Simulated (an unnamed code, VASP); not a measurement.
**Two plane-wave programs on CO**

```
C O
1.0
    12.00000    0.00000    0.00000
     0.00000   12.50000    0.00000
     0.00000    0.00000   14.00000
C O
1 1
Direct
  0.50000 0.49600 0.42921
  0.50000 0.49600 0.50936
```

Alike in both runs: functional HSE06; k mesh 1 × 1 × 1; no spin polarisation.

The unnamed code relaxed the structure, and its values are those at the end. VASP's run is a single point on that final structure, the one shown.

|  | VASP | unnamed code |
| --- | --- | --- |
| version | VASP 6.6.1 | unnamed code |
| potentials or method | VASP PAW PBE potentials, release 64 (C, O) | scalar-relativistic, plane waves, PAW |
| plane-wave cutoff (eV) | 520 | 420 |
| occupations | gaussian, width 0.01 eV | fixed |
| valence electrons in the cell | 10 | 10 |

The unnamed code gave:

| Property | Result |
| --- | --- |
| gap on the k mesh at the Fermi level (eV) | 9.20 |
| rms of the force components (eV/Å) | 0.001 |

Task: What did VASP give for the same quantities?

Result: gap on the k mesh at the Fermi level (eV): 9.20; rms of the force components (eV/Å): 0.702.

One of these differences is far larger than is usual between the two programs; its cause wasn't traced.

How long it took:

- unnamed code: 11 s of wall time on 8 threads of an Arm Neoverse V2, started by `dft run input.yaml --threads 8 --pin off --max-ram 12288MiB --backend cpu --events-out ev --progress --plain --runs-dir out`.

Each time is that of a single run on a shared host, so it is rough. The unnamed code's time covers its whole relaxation, of 4 steps. The unnamed code was a development build.
